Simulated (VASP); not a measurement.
# CsBe (P1) in VASP: single point with r2SCAN

Aim: the single point of CsBe with r2SCAN.

All numbers are computed with VASP 6.6.1; they aren't measurements. Logs are shortened: lines on timing, memory, paths and dates and some standing lists are left out, and cuts for length are marked.

## 1. The cell of the first run

The typed cell holds 2 atoms: a = 4.372 Å, b = 4.402 Å, c = 4.472 Å, α = 58.33°, β = 58.96°, γ = 60.50°.

## 2. Single point, r2SCAN

POSCAR

```
CsBe
1.0
    0.0356890000      3.1396900000      3.0416250000
    3.1815700000      0.0345740000      3.0427390000
    3.1825390000      3.1417740000      0.0336040000
Be Cs
1 1
Direct
    0.0022940000      0.9585730000      0.0175330000
    0.2174670000      0.2346400000      0.2632850000
```

INCAR.step1

```
SYSTEM = CsBe
PREC = Accurate ; ENCUT = 660
ISMEAR = -1 ; SIGMA = 0.0609
LREAL = .False. ; LASPH = .True.
NELM = 120 ; NBANDS = 12
GGA = PE ; ALGO = Normal
EDIFF = 1E-5 ; LWAVE = .True.
LCHARG = .False. ; GGA_COMPAT = .False.
```

INCAR.step2

```
SYSTEM = CsBe
PREC = Accurate ; ENCUT = 660
EDIFF = 1E-6 ; ISMEAR = -1
SIGMA = 0.0609 ; LREAL = .False.
LASPH = .True. ; NELM = 120
ALGO = Normal ; ISIF = 2
LWAVE = .False. ; LCHARG = .False.
METAGGA = R2SCAN ; LMIXTAU = .True.
NBANDS = 12 ; ISTART = 1
GGA_COMPAT = .False.
```

KPOINTS

```
Automatic mesh
0
Gamma
  5 5 5
  0.5 0 0
```

Potentials or basis: VASP PAW PBE potentials, release 64 (Be, Cs_sv).

Launch:

```sh
cat potpaw_PBE.64/Be/POTCAR potpaw_PBE.64/Cs_sv/POTCAR > POTCAR
cp INCAR.step1 INCAR
mpirun -np 1 vasp_std > vasp.out
cp INCAR.step2 INCAR
mpirun -np 1 vasp_std > vasp.out
```

OUTCAR:

```text
SYSTEM = CsBe
   PREC = Accurate
   ENCUT = 660
   EDIFF = 1E-6
   ISMEAR = -1
   LREAL = .False.
   LASPH = .True.
   NELM = 120
   ISIF = 2
   METAGGA = R2SCAN
   ISTART = 1

 ion  position               nearest neighbor table
   1  0.002  0.959  0.018-   2 2.59   2 2.68   2 2.70
   2  0.217  0.235  0.263-   1 2.59   1 2.68   1 2.70

  LATTYP: Found a triclinic cell.
 ALAT       =     7.6635439202
 B/A-ratio  =     0.5767849109
 C/A-ratio  =     0.7895755414
 COS(alpha) =     0.0005638240
 COS(beta)  =     0.3997600351
 COS(gamma) =     0.8691838287

  Lattice vectors:

 A1 = (  -6.3274510000,   3.0705420000,  -3.0438530000)
 A2 = (  -3.1458810000,   3.1051160000,  -0.0011140000)
 A3 = (  -0.0347200000,  -0.0324900000,  -6.0507600000)

Analysis of symmetry for initial positions (statically):
=====================================================================
 Subroutine PRICEL returns:
 Original cell was already a primitive cell.

 Routine SETGRP: Setting up the symmetry group for a
 triclinic supercell.

 Subroutine GETGRP returns: Found  1 space group operations
 (whereof  1 operations were pure point group operations)
 out of a pool of  2 trial point group operations.

The static configuration has the point symmetry C_1 .

Analysis of symmetry for dynamics (positions and initial velocities):
=====================================================================
 Subroutine PRICEL returns:
 Original cell was already a primitive cell.

 Routine SETGRP: Setting up the symmetry group for a
 triclinic supercell.

 Subroutine GETGRP returns: Found  1 space group operations
 (whereof  1 operations were pure point group operations)
 out of a pool of  2 trial point group operations.

The dynamic configuration has the point symmetry C_1 .

 Subroutine INISYM returns: Found  1 space group operations
 (whereof  1 operations are pure point group operations),
 and found     1 'primitive' translations

----------------------------------------------------------------------------------------

                                     Primitive cell

  volume of cell :      59.7955

  direct lattice vectors                    reciprocal lattice vectors
     0.035689000  3.139690000  3.041625000    -0.159852040  0.160157842  0.165325766
     3.181570000  0.034574000  3.042739000     0.158048489 -0.161866479  0.165230748
     3.182539000  3.141774000  0.033604000     0.158006745  0.160021184 -0.167034403

  length of vectors
     4.371545452  4.402481533  4.472183760     0.280242427  0.280145109  0.280131045

  position of ions in fractional coordinates (direct lattice)
     0.002294000  0.958573000  0.017533000
     0.217467000  0.234640000  0.263285000

  ion indices of the primitive-cell ions
   primitive index   ion index
                 1           1
                 2           2

----------------------------------------------------------------------------------------

 KPOINTS: Automatic mesh

Automatic generation of k-mesh.
 Grid dimensions read from file:
 generate k-points for:    5    5    5

 Generating k-lattice:

  Cartesian coordinates                     Fractional coordinates (reciprocal lattice)
    -0.031970408  0.032031568  0.033065153     0.200000000 -0.000000000 -0.000000000
     0.031609698 -0.032373296  0.033046150    -0.000000000  0.200000000 -0.000000000
     0.031601349  0.032004237 -0.033406881     0.000000000  0.000000000  0.200000000

  Length of vectors
     0.056048485  0.056029022  0.056026209

  Shift w.r.t. Gamma in fractional coordinates (k-lattice)
     0.500000000  0.000000000  0.000000000

 Subroutine IBZKPT returns following result:
 ===========================================

 Found     63 irreducible k-points:

 Following reciprocal coordinates:
            Coordinates               Weight
  0.100000 -0.000000  0.000000      2.000000
  0.300000 -0.000000  0.000000      2.000000
  0.500000 -0.000000  0.000000      1.000000
  0.100000  0.200000  0.000000      2.000000
  0.300000  0.200000  0.000000      2.000000
  0.500000  0.200000  0.000000      2.000000
[... 16 lines left out ...]
 -0.100000  0.200000  0.200000      2.000000
  0.100000  0.400000  0.200000      2.000000
 [... further k-points ...]
   k-points           NKPTS =     63   k-points in BZ     NKDIM =     63   number of bands    NBANDS=     12
   number of dos      NEDOS =    301   number of ions     NIONS =      2
   total plane-waves  NPLWV =  64000
   dimension x,y,z NGX =    40 NGY =   40 NGZ =   40
   dimension x,y,z NGXF=    80 NGYF=   80 NGZF=   80
   ions per type =               1   1
   NGX,Y,Z   is equivalent  to a cutoff of  15.21, 15.10, 14.87 a.u.
   NGXF,Y,Z  is equivalent  to a cutoff of  30.42, 30.21, 29.74 a.u.
 SYSTEM =  CsBe
   PREC   = accura    normal or accurate (medium, high low for compatibility)
   ISTART =      1    job   : 0-new  1-cont  2-samecut
   ICHARG =      0    charge: 1-file 2-atom 10-const
   ISPIN  =      1    spin polarized calculation?
   LNONCOLLINEAR =      F non collinear calculations
   LSORBIT =      F    spin-orbit coupling
   LASPH  =      T    aspherical Exc in radial PAW
   ENCUT  =  660.0 eV  48.51 Ry    6.96 a.u.   9.16  9.22  9.37*2*pi/ulx,y,z
   NELM   =    120;   NELMIN=  2; NELMDL=  0     # of ELM steps
   EDIFF  = 0.1E-05   stopping-criterion for ELM
   LREAL  =      F    real-space projection
   EDIFFG = 0.1E-04   stopping-criterion for IOM
   NSW    =      0    number of steps for IOM
   IBRION =     -1    ionic relax: 0-MD 1-quasi-New 2-CG
   NFREE  =      0    steps in history (QN), initial steepest desc. (CG)
   ISIF   =      2    stress and relaxation
   ISYM   =      2    0-nonsym 1-usesym 2-fastsym
   POTIM  = 0.5000    time-step for ionic-motion
   TEBEG  =    0.0;   TEEND  =   0.0 temperature during run
   PSTRESS=    0.0 pullay stress
   NELECT =      11.0000    total number of electrons
   NUPDOWN=      -1.0000    fix difference up-down
   EMIN   =  10.00;   EMAX   =-10.00  energy-range for DOS
   EFERMI =   0.00;   METHOD = LEGACY
   ISMEAR =    -1;   SIGMA  =   0.06  broadening in eV -4-tet -1-fermi 0-gaus
   EFERMI_NEDOS =   21; number of points for ismear=-14 and -15
   IALGO  =     38    algorithm
   IMIX   =      4    mixing-type and parameters
     AMIX     =   0.40;   BMIX     =  1.00
     AMIX_MAG =   1.60;   BMIX_MAG =  1.00
  volume/ion in A,a.u.               =      29.90       201.76
  Fermi-wavevector in a.u.,A,eV,Ry     =   0.931071  1.759469 11.794800  0.866893
  Thomas-Fermi vector in A             =   2.057526
   LORBIT       =      0    0 simple, 1 ext, 2 COOP (PROOUT), +10 PAW based schemes
   METAGGA = R2SCAN    functional components
   LHFCALC =     F    Hartree Fock is set to
   AEXX    =    0.0000 exact exchange contribution
   IVDW    =     0    specifies the selected vdW correction
   LEPSILON=     F    determine dielectric tensor
   LRPA    =     F    only Hartree local field effects (RPA)
 non-spin polarized calculation
  energy-cutoff  :      660.00
  volume of cell :       59.80
 maximum number of plane-waves:      2325
 NGX is ok and might be reduce to    40

 number of electron      11.0000000 magnetization

 Free energy of the ion-electron system (eV)
  ---------------------------------------------------
  ext. energy  EPLUGINS =         0.00000000
  ---------------------------------------------------
  free energy    TOTEN  =       -24.17362733 eV

  energy without entropy =      -24.14841867  energy(sigma->0) =      -24.16102300

 E-fermi :   3.0331     XC(G=0):  -8.7790

 val. band max:        3.0210164029   @ k =  -0.3000   0.4000   0.2000
 cond. band min:       3.0747589594   @ k =  -0.3000   0.2000   0.4000
 fundamental gap:      0.0537425564
 Fermi energy:         3.0330785828

 k-point     1 :       0.1000   -0.0000    0.0000
  band No.  band energies     occupation
      1     -20.7331      2.00000
      2      -7.0383      2.00000
      3      -6.9316      2.00000
      4      -6.8833      2.00000
      5      -0.3304      2.00000
      6       3.2960      0.02632
      7       3.3531      0.01039
      8       3.4947      0.00102
      9       7.8070      0.00000
     10       8.1785      0.00000
     11       8.4715      0.00000
     12      10.3725      0.00000

 k-point     2 :       0.3000   -0.0000    0.0000
  band No.  band energies     occupation
      1     -20.6530      2.00000
      2      -7.7384      2.00000
      3      -7.1230      2.00000
      4      -7.0224      2.00000
      5       0.5099      2.00000
      6       3.4900      0.00110
      7       3.5836      0.00024
      8       3.8964      0.00000
      9       7.9100      0.00000
     10       8.1120      0.00000
     11       8.7063      0.00000
     12      10.9290      0.00000

 k-point     3 :       0.5000   -0.0000    0.0000
  band No.  band energies     occupation
      1     -20.6021      2.00000
      2      -8.1548      2.00000
      3      -7.1857      2.00000
      4      -7.0895      2.00000
      5       0.6600      2.00000
      6       3.4532      0.00202
      7       3.9457      0.00000
      8       4.5259      0.00000
      9       8.6813      0.00000
     10       9.0998      0.00000
     11       9.4897      0.00000
     12       9.8482      0.00000
[... 286 lines left out ...]
 k-point    23 :      -0.1000    0.2000    0.2000
  band No.  band energies     occupation
      1     -20.6504      2.00000
      2      -7.6762      2.00000
      3      -7.1836      2.00000
      4      -7.1199      2.00000
      5       0.8894      2.00000
      6       2.5615      1.99913
      7       4.1687      0.00000
      8       4.4126      0.00000
      9       6.2058      0.00000
     10       9.1403      0.00000
     11       9.8673      0.00000
     12      11.6627      0.00000

 k-point    24 :       0.1000    0.4000    0.2000
  band No.  band energies     occupation
      1     -20.6311      2.00000
      2      -8.0035      2.00000
      3      -7.2741      2.00000
      4      -6.9449      2.00000
      5       1.1613      2.00000
      6       3.1301      0.33795
      7       4.0925      0.00000
      8       4.4313      0.00000
      9       6.7680      0.00000
     10       8.7071      0.00000
     11       9.0060      0.00000
     12      11.2613      0.00000

 [... further k-points ...]

------------------------ aborting loop because EDIFF is reached ----------------------------------------

  FORCE on cell =-STRESS in cart. coord.  units (eV):
  Direction    XX          YY          ZZ          XY          YZ          ZX
  --------------------------------------------------------------------------------------
  -------------------------------------------------------------------------------------
  Total        5.7526520      5.4295488      5.1002302      0.2109188     -0.6653086      0.9908725
  in kB      154.1381020    145.4807896    136.6569386      5.6514144    -17.8264572     26.5497027
  external PRESSURE =     145.4252767 kB  Pullay stress =       0.0000000 kB

 VOLUME and BASIS-vectors are now :
 -----------------------------------------------------------------------------
  energy-cutoff  :      660.00
  volume of cell :       59.80
      direct lattice vectors                 reciprocal lattice vectors
     0.035689000  3.139690000  3.041625000    -0.159852040  0.160157842  0.165325766
     3.181570000  0.034574000  3.042739000     0.158048489 -0.161866479  0.165230748
     3.182539000  3.141774000  0.033604000     0.158006745  0.160021184 -0.167034403

 POSITION                                       TOTAL-FORCE (eV/Angst)
 -----------------------------------------------------------------------------------
      3.10565      0.09543      2.92425         0.216117     -0.112655      0.104251
      1.59220      1.51807      1.38425        -0.216117      0.112655     -0.104251
 -----------------------------------------------------------------------------------
    total drift:                                0.000059      0.000160      0.000098

  FREE ENERGIE OF THE ION-ELECTRON SYSTEM (eV)
  ---------------------------------------------------
  free  energy   TOTEN  =       -24.1736273279 eV

  energy  without entropy=      -24.1484186685  energy(sigma->0) =      -24.16102300
```

Wall time 4 min (1 thread of Intel Xeon (Emerald Rapids), shared host); peak memory 0.29 GiB.

Results:

- Free energy: -24.1736 eV
- Pressure: 14.5 GPa
- Largest force: 0.265 eV/Å
- Band gap on the k mesh: zero (an odd number of electrons rules out a gap without spin polarisation)

Forces in eV/Å, atoms in the order of the input:
```
Be   0.216 -0.113  0.104
Cs  -0.216  0.113 -0.104
```

Stress tensor (GPa, compression positive):
```
15.41  0.57  2.65
 0.57 14.55 -1.78
 2.65 -1.78 13.67
```

Levels at points of the mesh, in eV from the Fermi level:
```csv
k point,band 3,band 4,band 5,band 6,band 7,band 8,band 9,band 10
"(0.50, 0.00, 0.00)",-10.22,-10.12,-2.37,0.42,0.91,1.49,5.65,6.07
```

Caveat: the cell stands under pressure; the PAW data sets were made with another functional, which shifts forces and pressure a little; spin-orbit coupling is left out, which moves the levels of the heavy elements.

The gap in the log of VASP goes by the Fermi energy; the results here count the filled bands.